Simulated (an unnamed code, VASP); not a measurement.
# Si4O7 in VASP and in the unnamed code

The input INCAR:

```
SYSTEM = Si4O7
PREC = Accurate
ENCUT = 520
EDIFF = 1E-6
ISMEAR = 0
SIGMA = 0.05
LREAL = .FALSE.
LASPH = .TRUE.
NELM = 80
ALGO = Normal
ISIF = 2
LWAVE = .FALSE.
LCHARG = .FALSE.
GGA = PE
NBANDS = 40
```

Contents of KPOINTS:

```
regular mesh
0
G
  6 6 6
  0 0 0
```

File POSCAR:

```
Si4O7
1.0
    0.0000000000      4.2357990674     -2.6899428419
    0.0000000000     -4.2357990674     -2.6899428419
   -4.2357990674      0.0000000000      2.6899428419
Si O
4 7
Direct
    0.2500000000      0.7500000000      0.5000000000
    0.7500000000      0.2500000000      0.5000000000
    0.0000000000      0.0000000000      1.0000000000
    0.5000000000      0.5000000000      1.0000000000
    1.0000000000      0.3069827092      0.3069827092
    0.5569827092      0.7500000000      0.8069827092
    0.0569827092      0.2500000000      0.8069827092
    0.0000000000      0.6930172908      0.6930172908
    0.4791330169      0.0965086454      0.5756416623
    0.9430172908      0.7500000000      0.1930172908
    0.4430172908      0.2500000000      0.1930172908
```

Input for the unnamed code:

```yaml
crystal:
  lattice:
    - [0.0, 4.2357990674, -2.6899428419]
    - [0.0, -4.2357990674, -2.6899428419]
    - [-4.2357990674, 0.0, 2.6899428419]
  atoms:
    - { symbol: Si, position: [0.25, 0.75, 0.5] }
    - { symbol: Si, position: [0.75, 0.25, 0.5] }
    - { symbol: Si, position: [0.0, 0.0, 1.0] }
    - { symbol: Si, position: [0.5, 0.5, 1.0] }
    - { symbol: O, position: [1.0, 0.3069827092, 0.3069827092] }
    - { symbol: O, position: [0.5569827092, 0.75, 0.8069827092] }
    - { symbol: O, position: [0.0569827092, 0.25, 0.8069827092] }
    - { symbol: O, position: [0.0, 0.6930172908, 0.6930172908] }
    - { symbol: O, position: [0.4791330169, 0.0965086454, 0.5756416623] }
    - { symbol: O, position: [0.9430172908, 0.75, 0.1930172908] }
    - { symbol: O, position: [0.4430172908, 0.25, 0.1930172908] }
basis:
  ecutwfc: 420
kpoints:
  mp_grid: { grid: [6, 6, 6] }
hamiltonian:
  xc: pbe
  pseudopotentials: { kind: paw, paw: { folder: soft_1 } }
scf:
  occupations: { method: gaussian, width: 0.05 }
output:
  forces: true
  stress: true
  eigenvalues: true
  write_density: true
  write_potential: true
  elf: true
  volumetric_format: npy
```

Change from the starting cell: O vacancy; atom 9 moved 0.250 of the way to it and -0.125 Å across, host rigid.

Alike in both runs: task single point; functional PBE; k mesh 6 × 6 × 6; occupations gaussian, width 0.05 eV; no spin polarisation.

|  | VASP | unnamed code |
| --- | --- | --- |
| version | VASP 6.6.1 | unnamed code |
| potentials or method | VASP PAW PBE potentials, release 64 (Si, O) | scalar-relativistic, plane waves, PAW |
| plane-wave cutoff (eV) | 520 | 420 |
| valence electrons in the cell | 58 | 58 |

```csv
,VASP,unnamed code,unnamed code less VASP
gap on the k mesh at the Fermi level (eV),1.01,1.01,+0.002
least direct gap on the mesh (eV),1.51,1.52,+0.003
pressure (GPa),18.3,18.2,-0.16
"traceless stress, the component that is largest in VASP (GPa)",21.12,20.64,-0.483
rms of the force components (eV/Å),3.135,3.147,+0.0111
```

Atom by atom the forces differ by 0.016 eV/Å (rms over components).

Time and hardware:

|  | VASP | unnamed code |
| --- | --- | --- |
| wall time | not given | 11 s |
| run on | 1 core | 4 threads |
| processor | Intel Xeon Platinum 8488C (Sapphire Rapids) | Arm Neoverse V1 |
| launch command | `mpirun -np 1 vasp_std > vasp.out` | `dft run input.yaml --threads 4 --pin off --max-ram 8192MiB --backend cpu --events-out ev --progress --plain --runs-dir out` |

Each run was timed once on a host shared with other jobs, which can slow it. A time includes anything else that the run computed. The unnamed code was a development build. These times show the scale of the cost.
